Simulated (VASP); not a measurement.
# HfNbSe4 (I4/mmm) in VASP: single point with PBE

Aim: the single point of HfNbSe4 with PBE.

Program: VASP 6.6.1. These are calculated values, not measurements. Logs are shortened: lines on timing, memory, paths and dates and some standing lists are left out, and cuts for length are marked.

**1. The cell of the first run**

The structure is tetragonal, space group I4/mmm (No. 139). The conventional cell has a = 5.504 Å, b = 5.504 Å, c = 10.116 Å, α = 90.00°, β = 90.00°, γ = 90.00°. Hf (site symmetry 4/mmm) has 2 Se at 2.57 Å within 3.4 Å. Within 3.3 Å of Nb (site symmetry 4/mmm) lie 2 Se at 2.49 Å. Within 3.9 Å of Se (site symmetry -4m2) lie 8 Se at 2.75 to 3.89 Å and 4 Hf at 3.74 Å and 4 Nb at 3.74 Å. Se (site symmetry 4mm) has 1 Nb at 2.49 Å and 1 Hf at 2.57 Å and 4 Se at 2.75 Å within 3.3 Å.

The cell was generated, and may not be a known phase.

**2. Single point, PBE, collinear spin**

INCAR reads:

```
PREC = Accurate ; ENCUT = 520
EDIFF = 1E-6 ; ISMEAR = 0
SIGMA = 0.1 ; LREAL = F
LASPH = T ; NELM = 150
ALGO = Normal ; ISIF = 2
LWAVE = F ; LCHARG = F
ISPIN = 2 ; MAGMOM = -0.22 1.32 0.01 0.01 -0.03 -0.03
LORBIT = 11 ; LMAXMIX = 4
GGA = PE ; NBANDS = 36
```

KPOINTS reads:

```
regular mesh
0
Gamma
  4 4 4
```

POSCAR reads:

```
HfNbSe4
1.0
   -2.7521530306      2.7521530306      5.0579235863
    2.7521530306     -2.7521530306      5.0579235863
    2.7521530306      2.7521530306     -5.0579235863
Hf Nb Se
1 1 4
Direct
    0.0000000000      0.0000000000      0.0000000000
    0.5000000000      0.5000000000      0.0000000000
    0.2500000000      0.7500000000      0.5000000000
    0.7500000000      0.2500000000      0.5000000000
    0.2540210431      0.2540210431      0.0000000000
    0.7459789569      0.7459789569      0.0000000000
```

Potentials or basis: VASP PAW PBE potentials, release 64 (Hf_pv, Nb_sv, Se).

Run with:

```sh
$ cat potpaw_PBE.64/Hf_pv/POTCAR potpaw_PBE.64/Nb_sv/POTCAR potpaw_PBE.64/Se/POTCAR > POTCAR
$ mpirun -np 1 vasp_std > vasp.out
```

OUTCAR:

```text
PREC = Accurate
   ENCUT = 520
   EDIFF = 1E-6
   ISMEAR = 0
   LREAL = F
   LASPH = T
   NELM = 150
   ISIF = 2
   ISPIN = 2
   LORBIT = 11
   GGA = PE

 ion  position               nearest neighbor table
   1  0.000  0.000  0.000-   5 2.57   6 2.57
   2  0.500  0.500  0.000-   5 2.49   6 2.49
   3  0.250  0.750  0.500-   5 2.75   6 2.75   5 2.75   6 2.75
   4  0.750  0.250  0.500-   5 2.75   6 2.75   5 2.75   6 2.75
   5  0.254  0.254  0.000-   2 2.49   1 2.57   3 2.75   4 2.75   3 2.75   4 2.75
   6  0.746  0.746  0.000-   2 2.49   1 2.57   3 2.75   4 2.75   3 2.75   4 2.75

  LATTYP: Found a body centered tetragonal cell.
 ALAT       =     5.5043060612
 C/A-ratio  =     1.8378060849

  Lattice vectors:

 A1 = (  -2.7521530306,   2.7521530306,   5.0579235863)
 A2 = (   2.7521530306,  -2.7521530306,   5.0579235863)
 A3 = (   2.7521530306,   2.7521530306,  -5.0579235863)

Analysis of symmetry for initial positions (statically):
=====================================================================
 Subroutine PRICEL returns:
 Original cell was already a primitive cell.

 Routine SETGRP: Setting up the symmetry group for a
 body centered tetragonal supercell.

 Subroutine GETGRP returns: Found 16 space group operations
 (whereof 16 operations were pure point group operations)
 out of a pool of 16 trial point group operations.

The static configuration has the point symmetry D_4h.

Analysis of symmetry for dynamics (positions and initial velocities):
=====================================================================
 Subroutine PRICEL returns:
 Original cell was already a primitive cell.

 Routine SETGRP: Setting up the symmetry group for a
 body centered tetragonal supercell.

 Subroutine GETGRP returns: Found 16 space group operations
 (whereof 16 operations were pure point group operations)
 out of a pool of 16 trial point group operations.

The dynamic configuration has the point symmetry D_4h.

Analysis of structural, dynamic, and magnetic symmetry:
=====================================================================
 Subroutine PRICEL returns:
 Original cell was already a primitive cell.

 Routine SETGRP: Setting up the symmetry group for a
 body centered tetragonal supercell.

 Subroutine GETGRP returns: Found 16 space group operations
 (whereof 16 operations were pure point group operations)
 out of a pool of 16 trial point group operations.

The overall configuration has the point symmetry D_4h.

 Subroutine INISYM returns: Found 16 space group operations
 (whereof 16 operations are pure point group operations),
 and found     1 'primitive' translations

----------------------------------------------------------------------------------------

                                     Primitive cell

  volume of cell :     153.2419

  direct lattice vectors                    reciprocal lattice vectors
    -2.752153031  2.752153031  5.057923586     0.000000000  0.181675944  0.098854795
     2.752153031 -2.752153031  5.057923586     0.181675944  0.000000000  0.098854795
     2.752153031  2.752153031 -5.057923586     0.181675944  0.181675944  0.000000000

  length of vectors
     6.382106518  6.382106518  6.382106518     0.206829445  0.206829445  0.256928584

  position of ions in fractional coordinates (direct lattice)
     0.000000000  0.000000000  0.000000000
     0.500000000  0.500000000  0.000000000
     0.250000000  0.750000000  0.500000000
     0.750000000  0.250000000  0.500000000
     0.254021043  0.254021043  0.000000000
     0.745978957  0.745978957  0.000000000

  ion indices of the primitive-cell ions
   primitive index   ion index
                 1           1
                 2           2
                 3           3
                 4           4
                 5           5
                 6           6

----------------------------------------------------------------------------------------

 KPOINTS: regular mesh

Automatic generation of k-mesh.
 Grid dimensions read from file:
 generate k-points for:    4    4    4

 Generating k-lattice:

  Cartesian coordinates                     Fractional coordinates (reciprocal lattice)
     0.000000000  0.045418986  0.024713699     0.250000000 -0.000000000  0.000000000
     0.045418986  0.000000000  0.024713699    -0.000000000  0.250000000  0.000000000
     0.045418986  0.045418986  0.000000000     0.000000000  0.000000000  0.250000000

  Length of vectors
     0.051707361  0.051707361  0.064232146

  Shift w.r.t. Gamma in fractional coordinates (k-lattice)
     0.000000000  0.000000000  0.000000000

 Subroutine IBZKPT returns following result:
 ===========================================

 Found     13 irreducible k-points:

 Following reciprocal coordinates:
            Coordinates               Weight
  0.000000  0.000000  0.000000      1.000000
  0.250000 -0.000000  0.000000      8.000000
  0.500000 -0.000000  0.000000      4.000000
  0.250000  0.250000  0.000000      8.000000
  0.500000  0.250000  0.000000     16.000000
 -0.250000  0.250000  0.000000      4.000000
  0.500000  0.500000  0.000000      2.000000
  0.250000  0.250000  0.250000      2.000000
 -0.250000  0.250000  0.250000      4.000000
  0.500000  0.500000  0.250000      4.000000
 -0.250000  0.500000  0.250000      8.000000
 -0.250000 -0.250000  0.250000      2.000000
  0.500000  0.500000  0.500000      1.000000
   k-points           NKPTS =     13   k-points in BZ     NKDIM =     13   number of bands    NBANDS=     36
   number of dos      NEDOS =    301   number of ions     NIONS =      6
   total plane-waves  NPLWV = 110592
   dimension x,y,z NGX =    48 NGY =   48 NGZ =   48
   dimension x,y,z NGXF=    96 NGYF=   96 NGZF=   96
   ions per type =               1   1   4
   NGX,Y,Z   is equivalent  to a cutoff of  12.50, 12.50, 12.50 a.u.
   NGXF,Y,Z  is equivalent  to a cutoff of  25.01, 25.01, 25.01 a.u.
 SYSTEM =  unknown system
   PREC   = accura    normal or accurate (medium, high low for compatibility)
   ISTART =      0    job   : 0-new  1-cont  2-samecut
   ICHARG =      2    charge: 1-file 2-atom 10-const
   ISPIN  =      2    spin polarized calculation?
   LNONCOLLINEAR =      F non collinear calculations
   LSORBIT =      F    spin-orbit coupling
   LASPH  =      T    aspherical Exc in radial PAW
   ENCUT  =  520.0 eV  38.22 Ry    6.18 a.u.  11.87 11.87 11.87*2*pi/ulx,y,z
   NELM   =    150;   NELMIN=  2; NELMDL= -5     # of ELM steps
   EDIFF  = 0.1E-05   stopping-criterion for ELM
   LREAL  =      F    real-space projection
   EDIFFG = 0.1E-04   stopping-criterion for IOM
   NSW    =      0    number of steps for IOM
   IBRION =     -1    ionic relax: 0-MD 1-quasi-New 2-CG
   NFREE  =      0    steps in history (QN), initial steepest desc. (CG)
   ISIF   =      2    stress and relaxation
   ISYM   =      2    0-nonsym 1-usesym 2-fastsym
   POTIM  = 0.5000    time-step for ionic-motion
   TEBEG  =    0.0;   TEEND  =   0.0 temperature during run
   PSTRESS=    0.0 pullay stress
   NELECT =      47.0000    total number of electrons
   NUPDOWN=      -1.0000    fix difference up-down
   EMIN   =  10.00;   EMAX   =-10.00  energy-range for DOS
   EFERMI =   0.00;   METHOD = LEGACY
   ISMEAR =     0;   SIGMA  =   0.10  broadening in eV -4-tet -1-fermi 0-gaus
   EFERMI_NEDOS =   21; number of points for ismear=-14 and -15
   IALGO  =     38    algorithm
   IMIX   =      4    mixing-type and parameters
     AMIX     =   0.40;   BMIX     =  1.00
     AMIX_MAG =   1.60;   BMIX_MAG =  1.00
  volume/ion in A,a.u.               =      25.54       172.35
  Fermi-wavevector in a.u.,A,eV,Ry     =   1.104032  2.086318 16.583959  1.218887
  Thomas-Fermi vector in A             =   2.240499
   LORBIT       =     11    0 simple, 1 ext, 2 COOP (PROOUT), +10 PAW based schemes
   GGA     = PE    functional components
   LHFCALC =     F    Hartree Fock is set to
   AEXX    =    0.0000 exact exchange contribution
   IVDW    =     0    specifies the selected vdW correction
   LEPSILON=     F    determine dielectric tensor
   LRPA    =     F    only Hartree local field effects (RPA)
 spin polarized calculation
 Gauss-broadening in eV      SIGMA  =   0.10
  energy-cutoff  :      520.00
  volume of cell :      153.24
 maximum number of plane-waves:      4155
   NGX = 23   NGY = 23   NGZ = 23

 number of electron      47.0000003 magnetization       1.6166871

 Free energy of the ion-electron system (eV)
  ---------------------------------------------------
  ext. energy  EPLUGINS =         0.00000000
  ---------------------------------------------------
  free energy    TOTEN  =       -29.69214545 eV

  energy without entropy =      -29.66049060  energy(sigma->0) =      -29.67631802

 E-fermi :   4.8854     XC(G=0):  -9.7494

 val. band max:        4.8771793155   @ k =  -0.2500   0.2500   0.2500
 cond. band min:       4.9026641448   @ k =  -0.2500  -0.2500   0.2500
 fundamental gap:      0.0254848293
 Fermi energy:         4.8854466848

 spin component 1

 k-point     1 :       0.0000    0.0000    0.0000
  band No.  band energies     occupation
      1     -50.9221      1.00000
      2     -27.3647      1.00000
      3     -27.2678      1.00000
      4     -27.2678      1.00000
      5     -27.1672      1.00000
      6     -27.0322      1.00000
[... 27 lines left out ...]
     34       7.9975      0.00000
     35       8.8567      0.00000

 k-point     2 :       0.2500   -0.0000    0.0000
  band No.  band energies     occupation
      1     -50.9221      1.00000
      2     -27.3648      1.00000
      3     -27.2674      1.00000
      4     -27.2672      1.00000
      5     -27.1673      1.00000
      6     -27.0330      1.00000
[... 27 lines left out ...]
     34       7.8682      0.00000
     35       8.6317      0.00000
[... 378 lines left out ...]
     34       8.4755      0.00000
     35       8.6407      0.00000

 k-point    13 :       0.5000    0.5000    0.5000
  band No.  band energies     occupation
      1     -50.9221      1.00000
      2     -27.3654      1.00000
      3     -27.2679      1.00000
      4     -27.2679      1.00000
      5     -27.1674      1.00000
      6     -27.0322      1.00000
[... 27 lines left out ...]
     34       8.4257      0.00000
     35       8.5234      0.00000
 Fermi energy:         4.8854466848

 spin component 2

 k-point     1 :       0.0000    0.0000    0.0000
  band No.  band energies     occupation
      1     -49.9501      1.00000
      2     -27.4981      1.00000
      3     -27.4528      1.00000
      4     -27.4528      1.00000
      5     -26.2085      1.00000
      6     -25.8431      1.00000
[... 27 lines left out ...]
     34       8.2935      0.00000
     35       8.8923      0.00000

 k-point     2 :       0.2500   -0.0000    0.0000
  band No.  band energies     occupation
      1     -49.9501      1.00000
      2     -27.4982      1.00000
      3     -27.4529      1.00000
      4     -27.4527      1.00000
      5     -26.2086      1.00000
      6     -25.8434      1.00000
[... 27 lines left out ...]
     34       8.0856      0.00000
     35       8.7478      0.00000
[... 378 lines left out ...]
     34       8.4666      0.00000
     35       8.6660      0.00000

 k-point    13 :       0.5000    0.5000    0.5000
  band No.  band energies     occupation
      1     -49.9501      1.00000
      2     -27.4986      1.00000
      3     -27.4529      1.00000
      4     -27.4529      1.00000
      5     -26.2089      1.00000
      6     -25.8432      1.00000
[... 27 lines left out ...]
     34       8.4481      0.00000
     35       8.7425      0.00000
 [bands above 35 left out]

------------------------ aborting loop because EDIFF is reached ----------------------------------------

  FORCE on cell =-STRESS in cart. coord.  units (eV):
  Direction    XX          YY          ZZ          XY          YZ          ZX
  --------------------------------------------------------------------------------------
  -------------------------------------------------------------------------------------
  Total       -0.0202681     -0.0202681     -0.1887213      0.0000000     -0.0000000      0.0000000
  in kB       -0.2119077     -0.2119077     -1.9731222      0.0000000     -0.0000000      0.0000000
  external PRESSURE =      -0.7989792 kB  Pullay stress =       0.0000000 kB

 VOLUME and BASIS-vectors are now :
 -----------------------------------------------------------------------------
  energy-cutoff  :      520.00
  volume of cell :      153.24
      direct lattice vectors                 reciprocal lattice vectors
    -2.752153031  2.752153031  5.057923586     0.000000000  0.181675944  0.098854795
     2.752153031 -2.752153031  5.057923586     0.181675944  0.000000000  0.098854795
     2.752153031  2.752153031 -5.057923586     0.181675944  0.181675944  0.000000000

 POSITION                                       TOTAL-FORCE (eV/Angst)
 -----------------------------------------------------------------------------------
      0.00000      0.00000      0.00000        -0.000000     -0.000000      0.000000
      0.00000      0.00000      5.05792        -0.000000     -0.000000     -0.000000
      2.75215      0.00000      2.52896        -0.000000     -0.000000      0.000000
      0.00000      2.75215      2.52896        -0.000000     -0.000000     -0.000000
      0.00000      0.00000      2.56964         0.000000      0.000000     -0.020313
      0.00000      0.00000      7.54621         0.000000      0.000000      0.020313
 -----------------------------------------------------------------------------------
    total drift:                                0.000000     -0.000000      0.000000

  FREE ENERGIE OF THE ION-ELECTRON SYSTEM (eV)
  ---------------------------------------------------
  free  energy   TOTEN  =       -29.6921454542 eV

  energy  without entropy=      -29.6604905956  energy(sigma->0) =      -29.67631802

 total charge

# of ion       s       p       d       tot
------------------------------------------
    1        0.335   6.184   1.392   7.911
    2        2.139   5.935   2.512  10.586
    3        1.540   2.101   0.048   3.688
    4        1.540   2.101   0.048   3.688
    5        1.496   2.283   0.085   3.864
    6        1.496   2.283   0.085   3.864
--------------------------------------------------
tot          8.546  20.886   4.170  33.602

 magnetization (x)

# of ion       s       p       d       tot
------------------------------------------
    1       -0.039   0.004  -0.251  -0.287
    2        0.037   0.008   1.405   1.450
    3        0.001   0.011   0.000   0.012
    4        0.001   0.011   0.000   0.012
    5       -0.002  -0.036   0.005  -0.032
    6       -0.002  -0.036   0.005  -0.032
--------------------------------------------------
tot         -0.003  -0.037   1.164   1.124
```

Wall time 5.9 min (1 thread of Intel Xeon 8481C, shared host); peak memory 0.48 GiB.

Results:

* Free energy: -29.6921 eV
* Pressure: -0.1 GPa
* Largest force: 0.020 eV/Å
* Net moment: 1.62 μB per cell
* Site moments: Hf -0.29; Nb +1.45; Se +0.01, -0.03 (each value once) μB
* Valence electrons inside the program's atomic spheres: Hf 7.91; Nb 10.59; Se 3.69, 3.86 (each value once)

Forces on the atoms (eV/Å):
```
Hf   0.000  0.000  0.000
Nb   0.000  0.000  0.000
Se   0.000  0.000  0.000
Se   0.000  0.000  0.000
Se   0.000  0.000 -0.020
Se   0.000  0.000  0.020
```

Stress tensor (GPa, compression positive):
```
-0.02  0.00  0.00
 0.00 -0.02  0.00
 0.00  0.00 -0.20
```

Caveat: spin-orbit coupling is left out, which moves the levels of the heavy elements.
